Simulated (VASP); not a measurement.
Input of a VASP 6.6.1 run:

INCAR

```
SYSTEM = CdSe
ALGO = Normal
EDIFF = 1E-6
ENCUT = 500
GGA = PE
GGA_COMPAT = .False.
ISIF = 2
ISMEAR = -1
LASPH = .True.
LCHARG = .True.
LELF = .True.
LREAL = .False.
LVHAR = .True.
LWAVE = .False.
NBANDS = 26
NELM = 120
PREC = Accurate
SIGMA = 0.01
```

File KPOINTS:

```
k-points
0
Gamma
  6 6 4
  0 0 0
```

POSCAR

```
CdSe
1.0
    4.3402366643      0.0000000000      0.0000000000
   -2.1701183321      3.7587552097      0.0000000000
    0.0000000000      0.0000000000      7.0778382079
Cd Se
2 2
Direct
    0.6739208957      0.3257838223      0.4986796005
    0.3257838227      0.6739208957      0.9986796006
    0.6619618997      0.3383333821      0.8771803999
    0.3383333825      0.6619618997      0.3771803998
```

Potentials or basis: VASP PAW PBE potentials, release 64 (Cd, Se).

Launch:

```sh
$ cat potpaw_PBE.64/Cd/POTCAR potpaw_PBE.64/Se/POTCAR > POTCAR
$ mpirun -np 1 vasp_std > vasp.out
```

**Question.** Predict the band gap on the k mesh.

**Answer.** 0.60 eV.

**Question.** Predict the largest force.

**Answer.** 0.123 eV/Å.

**Question.** Estimate the pressure.

**Answer.** 1.7 GPa.

Stress tensor (GPa, compression positive):
```
1.84 0.14 0.01
0.14 2.00 0.01
0.01 0.01 1.38
```

Caveat: semilocal functionals underestimate gaps, and a narrow one can read as zero.

Time and hardware: the PBE single point behind this (4 atoms in its input) took 3 min of wall time on one MPI rank of Intel Xeon 8259CL. The host was shared, so the time is rough.
